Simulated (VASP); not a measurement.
# Al3B2Sb (P-62m) in VASP: relaxation of cell and atoms with PBE

Aim: the relaxation of cell and atoms of Al3B2Sb with PBE.

Program: VASP 6.6.1. These are calculated values, not measurements. Logs are shortened: lines on timing, memory, paths and dates and some standing lists are left out, and cuts for length are marked.

## 1. The cell of the first run

Symmetry: P-62m, No. 189, hexagonal system. Conventional cell: a = 4.630 Å, b = 4.630 Å, c = 5.070 Å, α = 90.00°, β = 90.00°, γ = 120.00°. Al (site symmetry m2m) has 2 B at 1.74 Å within 2.3 Å. B (site symmetry 3m) has 1 Sb at 1.55 Å and 3 Al at 1.74 Å and 1 B at 1.97 Å within 2.1 Å. Sb (site symmetry -62m) has 2 B at 1.55 Å within 2.1 Å.

The cell was generated, and may not be a known phase.

## 2. Relaxation of cell and atoms, PBE

Input file INCAR:

```
PREC = Accurate
ENCUT = 500
EDIFF = 1E-7
ISMEAR = 0
SIGMA = 0.2
LREAL = F
LASPH = T
NELM = 120
ALGO = Normal
ISIF = 3
LWAVE = F
LCHARG = F
GGA = PE
IBRION = 2
NSW = 36
EDIFFG = -0.08
GGA_COMPAT = F
NELMIN = 4
```

Input file KPOINTS:

```
Automatic mesh
0
Gamma
  4 4 3
```

Input file POSCAR:

```
Al3B2Sb
1.0
    4.6300612500      0.0000000000      0.0000000000
   -2.3150306300      4.0097506700      0.0000000000
    0.0000000000      0.0000000000      5.0703913100
Al B Sb
3 2 1
Direct
    0.6899515300      0.0000000000      0.0000000000
    0.0000000000      0.6899515300      0.0000000000
    0.3100484700      0.3100484700      0.0000000000
    0.0000000000      0.0000000000      0.1944698600
    0.0000000000      0.0000000000      0.8055301400
    0.0000000000      0.0000000000      0.5000000000
```

Potentials or basis: VASP PAW PBE potentials, release 64 (Al, B, Sb).

The run is started by

```bash
$ cat potpaw_PBE.64/Al/POTCAR potpaw_PBE.64/B/POTCAR potpaw_PBE.64/Sb/POTCAR > POTCAR
$ mpirun -np 1 vasp_std > vasp.out
```

OUTCAR:

```text
PREC = Accurate
   ENCUT = 500
   EDIFF = 1E-7
   ISMEAR = 0
   LREAL = F
   LASPH = T
   NELM = 120
   ISIF = 3
   GGA = PE
   IBRION = 2
   NSW = 36
   EDIFFG = -0.08
   NELMIN = 4

 ion  position               nearest neighbor table
   1  0.690  0.000  0.000-   4 1.74   5 1.74   3 2.49   2 2.49   2 2.77   3 2.77   3 2.77   2 2.77
                             6 2.91   6 2.91
   2  0.000  0.690  0.000-   4 1.74   5 1.74   1 2.49   3 2.49   1 2.77   3 2.77   3 2.77   1 2.77
                             6 2.91   6 2.91
   3  0.310  0.310  0.000-   4 1.74   5 1.74   1 2.49   2 2.49   2 2.77   1 2.77   2 2.77   1 2.77
                             6 2.91   6 2.91
   4  0.000  0.000  0.194-   6 1.55   1 1.74   3 1.74   2 1.74   5 1.97
   5  0.000  0.000  0.806-   6 1.55   1 1.74   3 1.74   2 1.74   4 1.97
   6  0.000  0.000  0.500-   4 1.55   5 1.55   1 2.91   1 2.91   3 2.91   3 2.91   2 2.91   2 2.91

  LATTYP: Found a hexagonal cell.
 ALAT       =     4.6300612500
 C/A-ratio  =     1.0951024266

  Lattice vectors:

 A1 = (   4.6300612500,   0.0000000000,   0.0000000000)
 A2 = (  -2.3150306300,   4.0097506700,   0.0000000000)
 A3 = (   0.0000000000,   0.0000000000,   5.0703913100)

Analysis of symmetry for initial positions (statically):
=====================================================================
 Subroutine PRICEL returns:
 Original cell was already a primitive cell.

 Routine SETGRP: Setting up the symmetry group for a
 hexagonal supercell.

 Subroutine GETGRP returns: Found 12 space group operations
 (whereof 12 operations were pure point group operations)
 out of a pool of 24 trial point group operations.

The static configuration has the point symmetry D_3h.

Analysis of symmetry for dynamics (positions and initial velocities):
=====================================================================
 Subroutine PRICEL returns:
 Original cell was already a primitive cell.

 Routine SETGRP: Setting up the symmetry group for a
 hexagonal supercell.

 Subroutine GETGRP returns: Found 12 space group operations
 (whereof 12 operations were pure point group operations)
 out of a pool of 24 trial point group operations.

The dynamic configuration has the point symmetry D_3h.

 Subroutine INISYM returns: Found 12 space group operations
 (whereof 12 operations are pure point group operations),
 and found     1 'primitive' translations

----------------------------------------------------------------------------------------

                                     Primitive cell

  volume of cell :      94.1338

  direct lattice vectors                    reciprocal lattice vectors
     4.630061250  0.000000000  0.000000000     0.215979864  0.124696033  0.000000000
    -2.315030630  4.009750670  0.000000000     0.000000000  0.249392065  0.000000000
     0.000000000  0.000000000  5.070391310     0.000000000  0.000000000  0.197223437

  length of vectors
     4.630061250  4.630061258  5.070391310     0.249392066  0.249392065  0.197223437

  position of ions in fractional coordinates (direct lattice)
     0.689951530  0.000000000  0.000000000
     0.000000000  0.689951530  0.000000000
     0.310048470  0.310048470  0.000000000
     0.000000000  0.000000000  0.194469860
     0.000000000  0.000000000  0.805530140
     0.000000000  0.000000000  0.500000000

  ion indices of the primitive-cell ions
   primitive index   ion index
                 1           1
                 2           2
                 3           3
                 4           4
                 5           5
                 6           6

----------------------------------------------------------------------------------------

 KPOINTS: Automatic mesh

Automatic generation of k-mesh.
 Grid dimensions read from file:
 generate k-points for:    4    4    3

 Generating k-lattice:

  Cartesian coordinates                     Fractional coordinates (reciprocal lattice)
     0.053994966  0.031174008  0.000000000     0.250000000  0.000000000  0.000000000
     0.000000000  0.062348016  0.000000000     0.000000000  0.250000000  0.000000000
     0.000000000  0.000000000  0.065741146     0.000000000  0.000000000  0.333333333

  Length of vectors
     0.062348016  0.062348016  0.065741146

  Shift w.r.t. Gamma in fractional coordinates (k-lattice)
     0.000000000  0.000000000  0.000000000

 Subroutine IBZKPT returns following result:
 ===========================================

 Found      8 irreducible k-points:

 Following reciprocal coordinates:
            Coordinates               Weight
  0.000000  0.000000  0.000000      1.000000
  0.250000 -0.000000  0.000000      6.000000
  0.500000 -0.000000  0.000000      3.000000
  0.250000  0.250000  0.000000      6.000000
  0.000000  0.000000  0.333333      2.000000
  0.250000 -0.000000  0.333333     12.000000
  0.500000 -0.000000  0.333333      6.000000
  0.250000  0.250000  0.333333     12.000000
   k-points           NKPTS =      8   k-points in BZ     NKDIM =      8   number of bands    NBANDS=     14
   number of dos      NEDOS =    301   number of ions     NIONS =      6
   total plane-waves  NPLWV =  51840
   dimension x,y,z NGX =    36 NGY =   36 NGZ =   40
   dimension x,y,z NGXF=    72 NGYF=   72 NGZF=   80
   ions per type =               3   2   1
   NGX,Y,Z   is equivalent  to a cutoff of  12.93, 12.93, 13.12 a.u.
   NGXF,Y,Z  is equivalent  to a cutoff of  25.85, 25.85, 26.23 a.u.
 SYSTEM =  unknown system
   PREC   = accura    normal or accurate (medium, high low for compatibility)
   ISTART =      0    job   : 0-new  1-cont  2-samecut
   ICHARG =      2    charge: 1-file 2-atom 10-const
   ISPIN  =      1    spin polarized calculation?
   LNONCOLLINEAR =      F non collinear calculations
   LSORBIT =      F    spin-orbit coupling
   LASPH  =      T    aspherical Exc in radial PAW
   ENCUT  =  500.0 eV  36.75 Ry    6.06 a.u.   8.44  8.44  9.24*2*pi/ulx,y,z
   NELM   =    120;   NELMIN=  4; NELMDL= -5     # of ELM steps
   EDIFF  = 0.1E-06   stopping-criterion for ELM
   LREAL  =      F    real-space projection
   EDIFFG = -.8E-01   stopping-criterion for IOM
   NSW    =     36    number of steps for IOM
   IBRION =      2    ionic relax: 0-MD 1-quasi-New 2-CG
   NFREE  =      1    steps in history (QN), initial steepest desc. (CG)
   ISIF   =      3    stress and relaxation
   ISYM   =      2    0-nonsym 1-usesym 2-fastsym
   POTIM  = 0.5000    time-step for ionic-motion
   TEBEG  =    0.0;   TEEND  =   0.0 temperature during run
   PSTRESS=    0.0 pullay stress
   NELECT =      20.0000    total number of electrons
   NUPDOWN=      -1.0000    fix difference up-down
   EMIN   =  10.00;   EMAX   =-10.00  energy-range for DOS
   EFERMI =   0.00;   METHOD = LEGACY
   ISMEAR =     0;   SIGMA  =   0.20  broadening in eV -4-tet -1-fermi 0-gaus
   EFERMI_NEDOS =   21; number of points for ismear=-14 and -15
   IALGO  =     38    algorithm
   IMIX   =      4    mixing-type and parameters
     AMIX     =   0.40;   BMIX     =  1.00
     AMIX_MAG =   1.60;   BMIX_MAG =  1.00
  volume/ion in A,a.u.               =      15.69       105.87
  Fermi-wavevector in a.u.,A,eV,Ry     =   0.976869  1.846015 12.983671  0.954273
  Thomas-Fermi vector in A             =   2.107522
   LORBIT       =      0    0 simple, 1 ext, 2 COOP (PROOUT), +10 PAW based schemes
   GGA     = PE    functional components
   LHFCALC =     F    Hartree Fock is set to
   AEXX    =    0.0000 exact exchange contribution
   IVDW    =     0    specifies the selected vdW correction
   LEPSILON=     F    determine dielectric tensor
   LRPA    =     F    only Hartree local field effects (RPA)
 conjugate gradient relaxation of ions
 non-spin polarized calculation
 Gauss-broadening in eV      SIGMA  =   0.20
  energy-cutoff  :      500.00
  volume of cell :       94.13
 maximum number of plane-waves:      2413
 NGX is ok and might be reduce to    36

--------------------------------------- Ionic step        1  -------------------------------------------

 number of electron      20.0000000 magnetization

 Free energy of the ion-electron system (eV)
  ---------------------------------------------------
  ext. energy  EPLUGINS =         0.00000000
  ---------------------------------------------------
  free energy    TOTEN  =        -5.57166829 eV

  energy without entropy =       -5.53636705  energy(sigma->0) =       -5.55401767

 E-fermi :   7.3481     XC(G=0):  -9.5530

 val. band max:        7.3128260093   @ k =   0.0000   0.0000   0.3333
 cond. band min:       7.5126925369   @ k =   0.5000  -0.0000   0.0000
 fundamental gap:      0.1998665276
 Fermi energy:         7.3480897413

 k-point     1 :       0.0000    0.0000    0.0000
  band No.  band energies     occupation
      1      -7.2737      2.00000
      2      -3.2798      2.00000
      3      -2.2001      2.00000
      4       0.7307      2.00000
      5       0.7307      2.00000
      6       2.2936      2.00000
      7       5.5816      2.00000
      8       5.5816      2.00000
      9       6.6552      2.00000
     10       6.6552      2.00000
     11       7.1890      1.73950
     12       7.9545      0.00002
     13       8.9787      0.00000
     14       8.9787      0.00000
[... 156 lines left out ...]
--------------------------------------- Ionic step        2  -------------------------------------------

 number of electron      20.0000003 magnetization

 E-fermi :  -0.2710     XC(G=0):  -5.9298

 val. band max:       -0.2891042184   @ k =   0.0000   0.0000   0.0000
 cond. band min:      -0.2401466410   @ k =   0.2500   0.2500   0.0000
 fundamental gap:      0.0489575774
 Fermi energy:        -0.2709647078

 k-point     1 :       0.0000    0.0000    0.0000
  band No.  band energies     occupation
      1     -10.3945      2.00000
      2      -8.3957      2.00000
      3      -5.7603      2.00000
      4      -4.8277      2.00000
      5      -4.8277      2.00000
      6      -3.0513      2.00000
      7      -2.4586      2.00000
      8      -1.7422      2.00000
      9      -1.7422      2.00000
     10      -0.2891      1.10206
     11       0.0367      0.02961
     12       0.0626      0.01835
     13       0.0626      0.01835
     14       1.3540      0.00000
[... 190 lines left out ...]
  FREE ENERGIE OF THE ION-ELECTRON SYSTEM (eV)
  ---------------------------------------------------
  free  energy   TOTEN  =       -15.9447698817 eV

  energy  without entropy=      -15.7877330312  energy(sigma->0) =      -15.86625146

[... ionic steps 4 to 15 ...]

--------------------------------------- Ionic step       16  -------------------------------------------

 number of electron      20.0000000 magnetization

------------------------ aborting loop because EDIFF is reached ----------------------------------------
[... 75 lines left out ...]
--------------------------------------- Ionic step       18  -------------------------------------------

 number of electron      19.9999999 magnetization

 Free energy of the ion-electron system (eV)
  ---------------------------------------------------
  ext. energy  EPLUGINS =         0.00000000
  ---------------------------------------------------
  free energy    TOTEN  =       -24.04185037 eV

  energy without entropy =      -24.01182690  energy(sigma->0) =      -24.02683864

 E-fermi :   3.7216     XC(G=0):  -8.3984

 val. band max:        3.6009097084   @ k =   0.2500   0.2500   0.0000
 cond. band min:       3.9008827439   @ k =   0.5000  -0.0000   0.0000
 fundamental gap:      0.2999730354
 Fermi energy:         3.7215614918

 k-point     1 :       0.0000    0.0000    0.0000
  band No.  band energies     occupation
      1      -7.9346      2.00000
      2      -5.0482      2.00000
      3      -2.7728      2.00000
      4      -1.4627      2.00000
      5      -0.9155      2.00000
      6      -0.9155      2.00000
      7       1.5994      2.00000
      8       2.7984      2.00000
      9       2.7984      2.00000
     10       4.2405      0.00024
     11       4.3140      0.00003
     12       4.3140      0.00003
     13       4.4281      0.00000
     14       5.2568      0.00000
[... 150 lines left out ...]
  FREE ENERGIE OF THE ION-ELECTRON SYSTEM (eV)
  ---------------------------------------------------
  free  energy   TOTEN  =       -24.0418503667 eV

  energy  without entropy=      -24.0118269042  energy(sigma->0) =      -24.02683864

 reached required accuracy - stopping structural energy minimisation
```

It took 5.1 min on 1 thread of Intel Xeon 8481C, shared host; peak memory 0.23 GiB.

What came out:

* Free energy: -24.0419 eV
* Relaxed volume: 22.86 Å³/atom
* Relaxed cell: a = 5.041 Å, b = 5.041 Å, c = 6.233 Å, α = 90.00°, β = 90.00°, γ = 120.00°
* Space group after relaxing (to 0.1 Å): P-62m (No. 189)
* Energy gained by relaxing: 3078.4 meV/atom
* Ionic steps: 18
* Pressure after relaxing: 0.0 GPa
* Largest force after relaxing: 0.054 eV/Å
* Band gap on the k mesh: zero (bands 10 and 11 overlap by 1.34 eV)

Forces on the atoms (eV/Å):
```
Al   0.004  0.000  0.000
Al  -0.002  0.003  0.000
Al  -0.002 -0.003  0.000
B    0.000  0.000  0.054
B    0.000  0.000 -0.054
Sb   0.000  0.000  0.000
```

Stress tensor (GPa, compression positive):
```
-0.03  0.00  0.00
 0.00 -0.03  0.00
 0.00  0.00  0.21
```

The path:
| step | energy change (eV) | largest force (eV/Å) | pressure (GPa) | volume (Å³) |
| --- | --- | --- | --- | --- |
| 1 | 0.0000 | 14.7775 | 95.82 | 94.13 |
| 2 | -4.8653 | 45.0876 | 4.70 | 266.52 |
| 3 | -10.3731 | 21.9286 | 1.60 | 231.78 |
| 4 | -12.1588 | 15.7059 | 0.49 | 215.02 |
| 5 | -15.8044 | 8.0303 | 6.63 | 148.20 |
| 6 | -15.8157 | 8.0099 | 9.69 | 140.05 |
| 7 | -16.7659 | 0.9473 | -8.58 | 177.53 |
| 8 | -17.8694 | 0.3640 | -4.55 | 157.27 |
| 9 | -17.8744 | 0.4666 | -4.27 | 156.60 |
| 10 | -17.8756 | 0.5859 | -4.00 | 155.97 |
| 11 | -18.3841 | 0.3401 | -1.86 | 145.72 |
| 12 | -18.4225 | 0.2659 | -0.85 | 142.72 |
| 13 | -18.4227 | 0.2604 | -0.74 | 142.43 |
| 14 | -18.4483 | 0.2374 | -0.29 | 140.12 |
| 15 | -18.4596 | 0.2095 | 0.34 | 137.39 |
| 16 | -18.4673 | 0.1085 | -0.01 | 137.69 |
| 17 | -18.4690 | 0.0664 | -0.26 | 137.92 |
| 18 | -18.4702 | 0.0545 | 0.05 | 137.16 |

Final structure:
```yaml
crystal:
  lattice:
    - [5.04071, 0.00000, 0.00000]
    - [-2.52036, 4.36539, 0.00000]
    - [0.00000, 0.00000, 6.23323]
  atoms:
    - { symbol: Al, position: [0.60116, 0.00000, 0.00000] }
    - { symbol: Al, position: [0.00000, 0.60116, 0.00000] }
    - { symbol: Al, position: [0.39884, 0.39884, 0.00000] }
    - { symbol: B, position: [0.00000, 0.00000, 0.13558] }
    - { symbol: B, position: [0.00000, 0.00000, 0.86442] }
    - { symbol: Sb, position: [0.00000, 0.00000, 0.50000] }
```

Caveat: the k points lie up to 0.36 Å⁻¹ apart in the final cell, too coarse for converged energies and pressures of a metal; the volume moved by over 15 % at a fixed basis, so the end points are rough; spin-orbit coupling is left out, which moves the levels of the heavy elements; the relaxation stopped at a loose force limit of 0.08 eV/Å, so its end isn't a converged minimum.

The gap in the log of VASP goes by the Fermi energy; the results here count the filled bands.